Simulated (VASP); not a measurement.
Write the native input for VASP 6.6.1 that does the following.

- Task: single point
- Functional: LDA
- Potentials or basis: VASP PAW LDA potentials, release 64 (Pb_d, Te)
- Cutoff: 500 eV
- k mesh: 4 × 4 × 4
- Occupations: gaussian, width 0.05 eV
- Spin: no spin polarisation
- Dipole correction: no
- Further INCAR settings: ALGO = Normal; EDIFF = 1e-06; NBANDS = 17

The structure of TePb lies in POSCAR:

```
TePb
1.0
    0.0000000000      3.4000000000      3.4000000000
    3.4000000000      0.0000000000      3.4000000000
    3.4000000000      3.4000000000      0.0000000000
Pb Te
1 1
Direct
    0.0000000000      0.0000000000      0.0000000000
    0.5000000000      0.5000000000      0.5000000000
```

One way to write it, as run:

INCAR

```
ALGO = Normal
EDIFF = 1E-6
ENCUT = 500
GGA_COMPAT = False
ISIF = 2
ISMEAR = 0
LASPH = True
LCHARG = False
LREAL = False
LWAVE = False
NBANDS = 17
NELM = 120
PREC = Accurate
SIGMA = 0.05
```

KPOINTS

```
k-points
0
Gamma
  4 4 4
```

Potentials or basis: VASP PAW LDA potentials, release 64 (Pb_d, Te).

Launch:

```console
$ cat potpaw_LDA.64/Pb_d/POTCAR potpaw_LDA.64/Te/POTCAR > POTCAR
$ mpirun -np 1 vasp_std > vasp.out
```

Results of the run:

The pressure is -6.0 GPa and the band gap on the k mesh is 0.87 eV.

Caveat: the cell stands under tension; spin-orbit coupling is left out, which moves the levels of the heavy elements.

Wall time 15 s on 1 thread of Intel(R) Xeon(R) Processor (Emerald Rapids) (shared host), peak memory 0.17 GiB.
